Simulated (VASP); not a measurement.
Input of a VASP 6.6.1 run:

File INCAR:

```
ALGO = Normal
DIPOL = 0.5 0.5 0.382
EDIFF = 1E-6
ENCUT = 400
GGA = PE
GGA_COMPAT = F
IDIPOL = 3
ISIF = 2
ISMEAR = 0
IVDW = 12
LASPH = T
LCHARG = F
LDIPOL = T
LREAL = F
LWAVE = F
NBANDS = 38
NELM = 120
NELMDL = -8
PREC = Accurate
SIGMA = 0.05
```

Contents of KPOINTS:

```
k-points
0
Gamma
  9 9 1
```

File POSCAR:

```
As
1.0
    3.5713380906      0.0000000000      0.0000000000
   -1.7856690453      3.0928695120      0.0000000000
    0.0000000000      0.0000000000     20.2952802043
As
4
Direct
    0.3333333333      0.6666666667      0.2905917062
    0.6666666667      0.3333333333      0.2217264287
    1.0000000000      0.3333333333      0.5427508314
    0.6666666667      0.6666666667      0.4738855539
```

Potentials or basis: VASP PAW PBE potentials, release 64 (As_d).

The run is started by

```bash
$ cat potpaw_PBE.64/As_d/POTCAR > POTCAR
$ mpirun -np 1 vasp_std > vasp.out
```

(1) Estimate the dispersion energy per atom.

(2) What does it give for the largest force?

(3) What does it give for the band gap on the k mesh?

Answers

(1) -0.258 eV.

(2) 0.079 eV/Å.

(3) 1.27 eV (least direct gap 1.77 eV).

Caveat: the cell differs from its parent crystal (layers slid over each other).

Timing: the PBE+D3(BJ) single point behind this (4 atoms in its input) took 90 s of wall time on one MPI rank of Intel Xeon 6975P-C (Granite Rapids). The host was shared, so the time is rough.
